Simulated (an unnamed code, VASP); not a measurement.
## One calculation of W2N, two programs

File INCAR:

```
  PREC = Accurate
  ENCUT = 600
  EDIFF = 1E-7
  ISMEAR = 0
  SIGMA = 0.1
  LREAL = F
  LASPH = T
  NELM = 120
  ALGO = Normal
  ISIF = 3
  LWAVE = F
  LCHARG = F
  GGA = PS
  IBRION = 2
  NSW = 100
  EDIFFG = -0.05
  GGA_COMPAT = F
  NELMIN = 4
```

KPOINTS

```
Automatic mesh
0
Gamma
  9 9 1
```

The input POSCAR:

```
W2N
1.0
    2.8352056400      0.0000000000      0.0000000000
   -1.4176028200      2.4553601100      0.0000000000
    0.0000000000      0.0000000000     17.6566570000
W N
6 3
Direct
    0.0000000000      0.0000000000      0.0756870000
    0.0000000000      0.0000000000      0.9243130000
    0.3333333300      0.6666666700      0.2620270000
    0.6666666700      0.3333333300      0.7379730000
    0.3333333300      0.6666666700      0.4172000000
    0.6666666700      0.3333333300      0.5828000000
    0.0000000000      0.0000000000      0.5000000000
    0.3333333300      0.6666666700      0.1503330000
    0.6666666700      0.3333333300      0.8496670000
```

Input for the unnamed code:

```yaml
crystal:
  lattice:
    - [2.83520564, 0.0, 0.0]
    - [-1.41760282, 2.45536011, 0.0]
    - [0.0, 0.0, 17.656657]
  atoms:
    - { symbol: W, position: [0.0, 0.0, 0.075687] }
    - { symbol: W, position: [0.0, 0.0, 0.924313] }
    - { symbol: W, position: [0.33333333, 0.66666667, 0.262027] }
    - { symbol: W, position: [0.66666667, 0.33333333, 0.737973] }
    - { symbol: W, position: [0.33333333, 0.66666667, 0.4172] }
    - { symbol: W, position: [0.66666667, 0.33333333, 0.5828] }
    - { symbol: "N", position: [0.0, 0.0, 0.5] }
    - { symbol: "N", position: [0.33333333, 0.66666667, 0.150333] }
    - { symbol: "N", position: [0.66666667, 0.33333333, 0.849667] }
basis:
  ecutwfc: 420
kpoints:
  mp_grid: { grid: [9, 9, 1] }
hamiltonian:
  xc: pbesol
  pseudopotentials: { kind: paw, paw: { folder: soft_1 } }
scf:
  occupations: { method: gaussian, width: 0.1 }
output:
  forces: true
  stress: true
  eigenvalues: true
relax:
  adjacent_minimum: "off"
  f_tol: 0.05
  max_steps: 80
  cell: { stress_tol: 0.5 }
```

Alike in both runs: task relaxation of cell and atoms; functional PBEsol; k mesh 9 × 9 × 1; occupations gaussian, width 0.1 eV; no spin polarisation.

|  | VASP | unnamed code |
| --- | --- | --- |
| version | VASP 6.6.1 | unnamed code |
| potentials or method | VASP PAW PBE potentials, release 64 (W_sv, N) | scalar-relativistic, plane waves, PAW |
| plane-wave cutoff (eV) | 600 | 420 |
| valence electrons in the cell | 99 | 99 |

```csv
,VASP,unnamed code,unnamed code less VASP
"gap on the k mesh at the Fermi level, each at its own relaxed structure (eV)",none,none,-
relaxed volume (Å³/atom),13.20,13.16,-0.042
relaxed length of the cell vector where the two differ most in proportion (Å),17.499,17.469,-0.0300
```

VASP's potentials were made for PBE, not for PBEsol, and the unnamed code warns of the same on its side. A gap of «none» marks a metal or a gap that the smearing closes.

Neither program's run includes spin-orbit coupling.

Time and hardware:

|  | unnamed code | VASP |
| --- | --- | --- |
| wall time | 3 s | not given |
| run on | 8 threads | 1 core |
| processor | Intel Xeon 6975P-C (Granite Rapids) | virtual AMD Turin |
| launch command | `dft run input.yaml --threads 8 --pin off --max-ram 24576MiB --backend cpu --events-out ev --progress --plain --runs-dir out` | `mpirun -np 1 vasp_std > vasp.out` |

Each time is that of a single run on a host shared with other jobs, which can slow it. The unnamed code's time covers its whole relaxation, of 5 steps. The unnamed code was a development build. These times show the scale of the cost.
